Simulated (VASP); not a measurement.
# SiGe2S (P1) in VASP: single point with PBE

Aim: the single point of SiGe2S with PBE.

Everything below comes from runs of VASP 6.6.1. Logs are shortened: lines on timing, memory, paths and dates and some standing lists are left out, and cuts for length are marked.

### Step 1. The cell of the first run

The typed cell holds 8 atoms: a = 3.600 Å, b = 6.304 Å, c = 6.598 Å, α = 89.78°, β = 86.96°, γ = 89.28°.

### Step 2. Single point, PBE

INCAR reads:

```
SYSTEM = SiGe2S
PREC = Accurate
ENCUT = 520
EDIFF = 1E-6
ISMEAR = 0
SIGMA = 0.1
LREAL = .False.
LASPH = .True.
NELM = 100
ALGO = Normal
ISIF = 2
LWAVE = .False.
LCHARG = .False.
GGA = PE
NBANDS = 48
```

KPOINTS reads:

```
Automatic mesh
0
Gamma
  6 4 4
  0 0 0
```

POSCAR reads:

```
SiGe2S
1.0
    3.6002461096      0.0000000000      0.0000000000
    0.0796375749      6.3035569083      0.0000000000
    0.3502367981      0.0210162472      6.5887697447
Si Ge S
2 4 2
Direct
    0.9260837304      0.9328905841      0.5025158732
    0.0430540306      0.4365747203      0.4987941019
    0.5283616672      0.1988282365      0.2798639123
    0.4853281930      0.7090569885      0.2678300473
    0.4936471858      0.2054605258      0.7398673213
    0.4541192061      0.6921375613      0.7102649386
    0.7967260774      0.4064745315      0.0024935545
    0.2726799096      0.9185768522      0.9983702509
```

Potentials or basis: VASP PAW PBE potentials, release 64 (Si, Ge_d, S).

The run is started by

```console
$ cat potpaw_PBE.64/Si/POTCAR potpaw_PBE.64/Ge_d/POTCAR potpaw_PBE.64/S/POTCAR > POTCAR
$ mpirun -np 1 vasp_std > vasp.out
```

OUTCAR:

```text
SYSTEM = SiGe2S
   PREC = Accurate
   ENCUT = 520
   EDIFF = 1E-6
   ISMEAR = 0
   LREAL = .False.
   LASPH = .True.
   NELM = 100
   ISIF = 2
   GGA = PE

 ion  position               nearest neighbor table
   1  0.926  0.933  0.503-   6 2.62   3 2.68   4 2.69   5 2.74   6 2.83   4 2.84
   2  0.043  0.437  0.499-   6 2.65   3 2.66   5 2.74   4 2.76   3 2.85   5 2.88   6 2.94
   3  0.528  0.199  0.280-   7 2.41   2 2.66   1 2.68   8 2.77   2 2.85
   4  0.485  0.709  0.268-   8 2.36   1 2.69   2 2.76   7 2.78   1 2.84   6 2.92
   5  0.494  0.205  0.740-   7 2.46   8 2.58   2 2.74   1 2.74   2 2.88
   6  0.454  0.692  0.710-   8 2.44   1 2.62   2 2.65   1 2.83   4 2.92   2 2.94
   7  0.797  0.406  0.002-   3 2.41   5 2.46   4 2.78
   8  0.273  0.919  0.998-   4 2.36   6 2.44   5 2.58   3 2.77

  LATTYP: Found a triclinic cell.
 ALAT       =     3.6002461096
 B/A-ratio  =     2.0406272838
 C/A-ratio  =     1.7510080581
 COS(alpha) =     0.0027280004
 COS(beta)  =     0.0126327439
 COS(gamma) =     0.4423731165

  Lattice vectors:

 A1 = (   3.6002461096,   0.0000000000,   0.0000000000)
 A2 = (   3.2500093115,  -0.0210162472,  -6.5887697447)
 A3 = (   0.0796375749,   6.3035569083,   0.0000000000)

Analysis of symmetry for initial positions (statically):
=====================================================================
 Subroutine PRICEL returns:
 Original cell was already a primitive cell.

 Routine SETGRP: Setting up the symmetry group for a
 triclinic supercell.

 Subroutine GETGRP returns: Found  1 space group operations
 (whereof  1 operations were pure point group operations)
 out of a pool of  2 trial point group operations.

The static configuration has the point symmetry C_1 .

Analysis of symmetry for dynamics (positions and initial velocities):
=====================================================================
 Subroutine PRICEL returns:
 Original cell was already a primitive cell.

 Routine SETGRP: Setting up the symmetry group for a
 triclinic supercell.

 Subroutine GETGRP returns: Found  1 space group operations
 (whereof  1 operations were pure point group operations)
 out of a pool of  2 trial point group operations.

The dynamic configuration has the point symmetry C_1 .

 Subroutine INISYM returns: Found  1 space group operations
 (whereof  1 operations are pure point group operations),
 and found     1 'primitive' translations

----------------------------------------------------------------------------------------

                                     Primitive cell

  volume of cell :     149.5279

  direct lattice vectors                    reciprocal lattice vectors
     3.600246110  0.000000000  0.000000000     0.277758789 -0.003509136 -0.014753528
     0.079637575  6.303556908  0.000000000     0.000000000  0.158640592 -0.000506017
     0.350236798  0.021016247  6.588769745     0.000000000  0.000000000  0.151773402

  length of vectors
     3.600246110  6.304059949  6.598105353     0.278172475  0.158641399  0.151773402

  position of ions in fractional coordinates (direct lattice)
     0.926083730  0.932890584  0.502515873
     0.043054031  0.436574720  0.498794102
     0.528361667  0.198828236  0.279863912
     0.485328193  0.709056989  0.267830047
     0.493647186  0.205460526  0.739867321
     0.454119206  0.692137561  0.710264939
     0.796726077  0.406474532  0.002493554
     0.272679910  0.918576852  0.998370251

  ion indices of the primitive-cell ions
   primitive index   ion index
                 1           1
                 2           2
                 3           3
                 4           4
                 5           5
                 6           6
                 7           7
                 8           8

----------------------------------------------------------------------------------------

 KPOINTS: Automatic mesh

Automatic generation of k-mesh.
 Grid dimensions read from file:
 generate k-points for:    6    4    4

 Generating k-lattice:

  Cartesian coordinates                     Fractional coordinates (reciprocal lattice)
     0.046293132 -0.000584856 -0.002458921     0.166666667 -0.000000000  0.000000000
     0.000000000  0.039660148 -0.000126504     0.000000000  0.250000000  0.000000000
     0.000000000  0.000000000  0.037943351     0.000000000  0.000000000  0.250000000

  Length of vectors
     0.046362079  0.039660350  0.037943351

  Shift w.r.t. Gamma in fractional coordinates (k-lattice)
     0.000000000  0.000000000  0.000000000

 Subroutine IBZKPT returns following result:
 ===========================================

 Found     52 irreducible k-points:

 Following reciprocal coordinates:
            Coordinates               Weight
  0.000000  0.000000  0.000000      1.000000
  0.166667  0.000000  0.000000      2.000000
  0.333333  0.000000  0.000000      2.000000
  0.500000  0.000000  0.000000      1.000000
  0.000000  0.250000  0.000000      2.000000
  0.166667  0.250000  0.000000      2.000000
[... 16 lines left out ...]
  0.333333  0.250000  0.250000      2.000000
  0.500000  0.250000  0.250000      2.000000
 [... further k-points ...]
   k-points           NKPTS =     52   k-points in BZ     NKDIM =     52   number of bands    NBANDS=     48
   number of dos      NEDOS =    301   number of ions     NIONS =      8
   total plane-waves  NPLWV =  67200
   dimension x,y,z NGX =    28 NGY =   48 NGZ =   50
   dimension x,y,z NGXF=    56 NGYF=   96 NGZF=  100
   ions per type =               2   4   2
   NGX,Y,Z   is equivalent  to a cutoff of  12.93, 12.66, 12.60 a.u.
   NGXF,Y,Z  is equivalent  to a cutoff of  25.86, 25.32, 25.20 a.u.
 SYSTEM =  SiGe2S
   PREC   = accura    normal or accurate (medium, high low for compatibility)
   ISTART =      0    job   : 0-new  1-cont  2-samecut
   ICHARG =      2    charge: 1-file 2-atom 10-const
   ISPIN  =      1    spin polarized calculation?
   LNONCOLLINEAR =      F non collinear calculations
   LSORBIT =      F    spin-orbit coupling
   LASPH  =      T    aspherical Exc in radial PAW
   ENCUT  =  520.0 eV  38.22 Ry    6.18 a.u.   6.69 11.72 12.27*2*pi/ulx,y,z
   NELM   =    100;   NELMIN=  2; NELMDL= -5     # of ELM steps
   EDIFF  = 0.1E-05   stopping-criterion for ELM
   LREAL  =      F    real-space projection
   EDIFFG = 0.1E-04   stopping-criterion for IOM
   NSW    =      0    number of steps for IOM
   IBRION =     -1    ionic relax: 0-MD 1-quasi-New 2-CG
   NFREE  =      0    steps in history (QN), initial steepest desc. (CG)
   ISIF   =      2    stress and relaxation
   ISYM   =      2    0-nonsym 1-usesym 2-fastsym
   POTIM  = 0.5000    time-step for ionic-motion
   TEBEG  =    0.0;   TEEND  =   0.0 temperature during run
   PSTRESS=    0.0 pullay stress
   NELECT =      76.0000    total number of electrons
   NUPDOWN=      -1.0000    fix difference up-down
   EMIN   =  10.00;   EMAX   =-10.00  energy-range for DOS
   EFERMI =   0.00;   METHOD = LEGACY
   ISMEAR =     0;   SIGMA  =   0.10  broadening in eV -4-tet -1-fermi 0-gaus
   EFERMI_NEDOS =   21; number of points for ismear=-14 and -15
   IALGO  =     38    algorithm
   IMIX   =      4    mixing-type and parameters
     AMIX     =   0.40;   BMIX     =  1.00
     AMIX_MAG =   1.60;   BMIX_MAG =  1.00
  volume/ion in A,a.u.               =      18.69       126.13
  Fermi-wavevector in a.u.,A,eV,Ry     =   1.306488  2.468904 23.223919  1.706910
  Thomas-Fermi vector in A             =   2.437286
   LORBIT       =      0    0 simple, 1 ext, 2 COOP (PROOUT), +10 PAW based schemes
   GGA     = PE    functional components
   LHFCALC =     F    Hartree Fock is set to
   AEXX    =    0.0000 exact exchange contribution
   IVDW    =     0    specifies the selected vdW correction
   LEPSILON=     F    determine dielectric tensor
   LRPA    =     F    only Hartree local field effects (RPA)
 non-spin polarized calculation
 Gauss-broadening in eV      SIGMA  =   0.10
  energy-cutoff  :      520.00
  volume of cell :      149.53
 maximum number of plane-waves:      4046
   NGX = 13   NGY = 23   NGZ = 25

 number of electron      76.0000005 magnetization

 Free energy of the ion-electron system (eV)
  ---------------------------------------------------
  ext. energy  EPLUGINS =         0.00000000
  ---------------------------------------------------
  free energy    TOTEN  =       -34.98236586 eV

  energy without entropy =      -34.96938122  energy(sigma->0) =      -34.97587354

 E-fermi :   6.6576     XC(G=0): -10.6556

 val. band max:        6.6326671038   @ k =  -0.3333  -0.0000   0.2500
 cond. band min:       6.6761637000   @ k =   0.5000   0.5000   0.0000
 fundamental gap:      0.0434965962
 Fermi energy:         6.6576138098

 k-point     1 :       0.0000    0.0000    0.0000
  band No.  band energies     occupation
      1     -18.2921      2.00000
      2     -18.2891      2.00000
      3     -18.2713      2.00000
      4     -18.2692      2.00000
      5     -18.2670      2.00000
      6     -18.2554      2.00000
[... 40 lines left out ...]
     47      10.4940      0.00000
     48      10.7679      0.00000

 k-point     2 :       0.1667    0.0000    0.0000
  band No.  band energies     occupation
      1     -18.2922      2.00000
      2     -18.2891      2.00000
      3     -18.2713      2.00000
      4     -18.2686      2.00000
      5     -18.2653      2.00000
      6     -18.2564      2.00000
[... 40 lines left out ...]
     47      10.9565      0.00000
     48      11.2318      0.00000

 k-point     3 :       0.3333    0.0000    0.0000
  band No.  band energies     occupation
      1     -18.2923      2.00000
      2     -18.2892      2.00000
      3     -18.2716      2.00000
      4     -18.2688      2.00000
      5     -18.2623      2.00000
      6     -18.2580      2.00000
[... 1060 lines left out ...]
     47      11.1076      0.00000
     48      11.5286      0.00000

 k-point    24 :       0.5000    0.2500    0.2500
  band No.  band energies     occupation
      1     -18.2898      2.00000
      2     -18.2843      2.00000
      3     -18.2704      2.00000
      4     -18.2665      2.00000
      5     -18.2607      2.00000
      6     -18.2567      2.00000
[... 40 lines left out ...]
     47      11.1903      0.00000
     48      11.6265      0.00000

 [... further k-points ...]

------------------------ aborting loop because EDIFF is reached ----------------------------------------

  FORCE on cell =-STRESS in cart. coord.  units (eV):
  Direction    XX          YY          ZZ          XY          YZ          ZX
  --------------------------------------------------------------------------------------
  -------------------------------------------------------------------------------------
  Total        1.0588061      0.1058733      1.2470084     -0.1318024     -0.6387836      0.2725751
  in kB       11.3450078      1.1344228     13.3615780     -1.4122499     -6.8445066      2.9206163
  external PRESSURE =       8.6136695 kB  Pullay stress =       0.0000000 kB

 VOLUME and BASIS-vectors are now :
 -----------------------------------------------------------------------------
  energy-cutoff  :      520.00
  volume of cell :      149.53
      direct lattice vectors                 reciprocal lattice vectors
     3.600246110  0.000000000  0.000000000     0.277758789 -0.003509136 -0.014753528
     0.079637575  6.303556908  0.000000000     0.000000000  0.158640592 -0.000506017
     0.350236798  0.021016247  6.588769745     0.000000000  0.000000000  0.151773402

 POSITION                                       TOTAL-FORCE (eV/Angst)
 -----------------------------------------------------------------------------------
      3.58442      5.89109      3.31096        -0.107928     -0.088154     -0.051639
      0.36447      2.76246      3.28644         0.255463     -0.183830     -0.068060
      2.01608      1.25921      1.84396        -0.011830      0.118936      0.087338
      1.89757      4.47521      1.76467         0.055679     -0.330178      0.307532
      2.05274      1.31068      4.87482         0.155908     -0.013680     -0.129339
      1.93882      4.37786      4.67977         0.054618      0.156869     -0.026669
      2.90165      2.56229      0.01643        -0.329612      0.080130      0.067793
      1.40453      5.81128      6.57803        -0.072297      0.259908     -0.186955
 -----------------------------------------------------------------------------------
    total drift:                               -0.000180     -0.000687      0.000168

  FREE ENERGIE OF THE ION-ELECTRON SYSTEM (eV)
  ---------------------------------------------------
  free  energy   TOTEN  =       -34.9823658551 eV

  energy  without entropy=      -34.9693812230  energy(sigma->0) =      -34.97587354
```

Wall time 11 min (1 thread of Intel Xeon 8259CL, shared host); peak memory 0.44 GiB.

Results:

* Free energy: -34.9824 eV
* Pressure: 0.9 GPa
* Largest force: 0.455 eV/Å
* Band gap on the k mesh: zero (bands 38 and 39 overlap by 1.89 eV)

Forces in eV/Å, atoms in the order of the input:
```
Si  -0.108 -0.088 -0.052
Si   0.255 -0.184 -0.068
Ge  -0.012  0.119  0.087
Ge   0.056 -0.330  0.308
Ge   0.156 -0.014 -0.129
Ge   0.055  0.157 -0.027
S   -0.330  0.080  0.068
S   -0.072  0.260 -0.187
```

The gap in the log of VASP goes by the Fermi energy; the results here count the filled bands.